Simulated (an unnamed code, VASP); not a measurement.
Be7Te in VASP and in the unnamed code

```xyz
8
Lattice="3.8426 0.0000 0.0000 -1.9213 3.3278 0.0000 0.0000 0.0000 7.2215" Properties=species:S:1:pos:R:3 pbc="T T T"
Be    0.6361    1.1118    1.8718
Be    0.0000    2.2185    3.7385
Be   -1.2765    2.2211    1.8718
Be    0.6404    3.3227    1.8718
Be    3.1962    1.1081    0.0462
Be    1.2848    2.2139    0.0462
Be    1.2829    0.0057    0.0462
Te    0.0000    0.0000    4.7991
```

Alike in both runs: functional PBE; k mesh 12 × 12 × 4; occupations gaussian, width 0.1 eV; no spin polarisation.

The unnamed code relaxed the structure, and its values are those at the end. VASP's run is a single point on that final structure, the one shown.

|  | VASP | unnamed code |
| --- | --- | --- |
| version | VASP 6.6.1 | unnamed code |
| potentials or method | VASP PAW PBE potentials, release 64 (Be, Te) | scalar-relativistic, plane waves, PAW |
| plane-wave cutoff (eV) | 520 | 420 |
| valence electrons in the cell | 20 | 30 |

```csv
,VASP,unnamed code,unnamed code less VASP
gap on the k mesh at the Fermi level (eV),none,none,-
pressure (GPa),0.1,0.0,-0.12
rms of the force components (eV/Å),0.005,0.001,-0.0043
```

A gap of «none» marks a metal or a gap that the smearing closes. The functional is the same, so the differences come from potentials, cutoffs and numerics. VASP's potentials hold 20 valence electrons a cell and the unnamed code's 30, so a difference there can come from the potentials and not from the codes.

Spin-orbit coupling is off throughout.

Cost of the runs:

- unnamed code: 74 s of wall time on 1 thread of an Intel Xeon at 2.7 GHz, started by `dft run input.yaml --threads 1 --pin off --max-ram 2560MiB --backend cpu --events-out ev --progress --plain --runs-dir out`.

Each run was timed once on a host shared with other jobs, which can slow it. The unnamed code's time covers its whole relaxation, of 5 steps. The unnamed code was a development build.
